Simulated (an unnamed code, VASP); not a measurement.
# Si2Br: VASP beside the unnamed code

File INCAR:

```
SYSTEM = Si2Br
PREC = Accurate ; ENCUT = 600
EDIFF = 1E-6 ; ISMEAR = 0
SIGMA = 0.1 ; LREAL = .False.
LASPH = .True. ; NELM = 60
ALGO = Normal ; ISIF = 3
LWAVE = .False. ; LCHARG = .False.
GGA = PE ; IBRION = 2
NSW = 100 ; EDIFFG = -0.01
```

File KPOINTS:

```
regular mesh
0
Gamma
  12 12 16
  0 0 0
```

The input POSCAR:

```
Si2Br
1.0
    4.7791483591      0.0000000000      0.0000000000
   -2.3895741796      4.1388638875      0.0000000000
    0.0000000000      0.0000000000      3.0380594511
Si Br
2 1
Direct
    0.3333333333      0.6666666667      0.5000000000
    0.6666666667      0.3333333333      0.5000000000
    0.0000000000      0.0000000000      0.0000000000
```

Input for the unnamed code:

```yaml
crystal:
  lattice:
    - [4.7791483591, 0.0, 0.0]
    - [-2.3895741796, 4.1388638875, 0.0]
    - [0.0, 0.0, 3.0380594511]
  atoms:
    - { symbol: Si, position: [0.3333333333, 0.6666666667, 0.5] }
    - { symbol: Si, position: [0.6666666667, 0.3333333333, 0.5] }
    - { symbol: Br, position: [0.0, 0.0, 0.0] }
basis:
  ecutwfc: 420
kpoints:
  mp_grid: { grid: [12, 12, 16] }
hamiltonian:
  xc: pbe
scf:
  occupations: { method: gaussian, width: 0.1 }
output:
  forces: true
  stress: true
  eigenvalues: true
  write_density: true
  write_potential: true
  elf: true
  volumetric_format: npy
relax:
  adjacent_minimum: "off"
  f_tol: 0.01
  max_steps: 80
  cell: { stress_tol: 0.05 }
```

Alike in both runs: task relaxation of cell and atoms; functional PBE; k mesh 12 × 12 × 16; occupations gaussian, width 0.1 eV; no spin polarisation.

```csv
,VASP,unnamed code
version,VASP 6.6.1,unnamed code
potentials or method,"VASP PAW PBE potentials, release 64 (Si, Br)","scalar-relativistic, plane waves, PAW"
plane-wave cutoff (eV),600,420
valence electrons in the cell,15,15
```

|  | VASP | unnamed code | unnamed code less VASP |
| --- | --- | --- | --- |
| gap on the k mesh at the Fermi level, each at its own relaxed structure (eV) | none | none | - |
| relaxed volume (Å³/atom) | 22.75 | 22.78 | +0.033 |
| relaxed length of the cell vector where the two differ most in proportion (Å) | 4.945 | 4.954 | +0.0083 |

A gap of «none» marks a metal or a gap that the smearing closes.

Cost of the runs:

- unnamed code: 140 s of wall time on 1 thread of an Intel Xeon Platinum 8488C (Sapphire Rapids), started by `dft run input.yaml --threads 1 --pin off --max-ram 2560MiB --backend cpu --events-out ev --progress --plain --runs-dir out`.

Each run was timed once on a shared host, so it is rough. The unnamed code's time covers its whole relaxation, of 19 steps. The unnamed code was a development build. These times show the scale of the cost.
